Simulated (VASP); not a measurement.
Al3Cu, 4 atoms in the cell. The typed cell holds 4 atoms: a = 2.756 Å, b = 2.828 Å, c = 7.588 Å, α = 89.81°, β = 89.50°, γ = 89.72°. 

* Program: VASP 6.6.1
* Task: single point
* Functional: r2SCAN
* Potentials or basis: VASP PAW PBE potentials, release 64 (Al, Cu)
* Cutoff: 520 eV
* k mesh: 8 × 8 × 4
* Occupations: gaussian, width 0.1 eV
* Spin: no spin polarisation
* Dipole correction: no
* Further INCAR settings: ALGO = Normal; EDIFF = 1e-06; NBANDS = 18

Potentials or basis: VASP PAW PBE potentials, release 64 (Al, Cu).

Command:

```sh
$ cat potpaw_PBE.64/Al/POTCAR potpaw_PBE.64/Cu/POTCAR > POTCAR
$ cp INCAR.step1 INCAR
$ mpirun -np 1 vasp_std > vasp.out
$ cp INCAR.step2 INCAR
$ mpirun -np 1 vasp_std > vasp.out
```

Hardware: 1 thread of Intel(R) Xeon(R) 6975P-C (Granite Rapids), with other jobs on the host.

Question: How long does it take, and how much memory?

Answer: It took 3.7 min on 1 thread of Intel(R) Xeon(R) 6975P-C (Granite Rapids), with other jobs on the host, peak memory 0.26 GiB. Counts: k points 132.
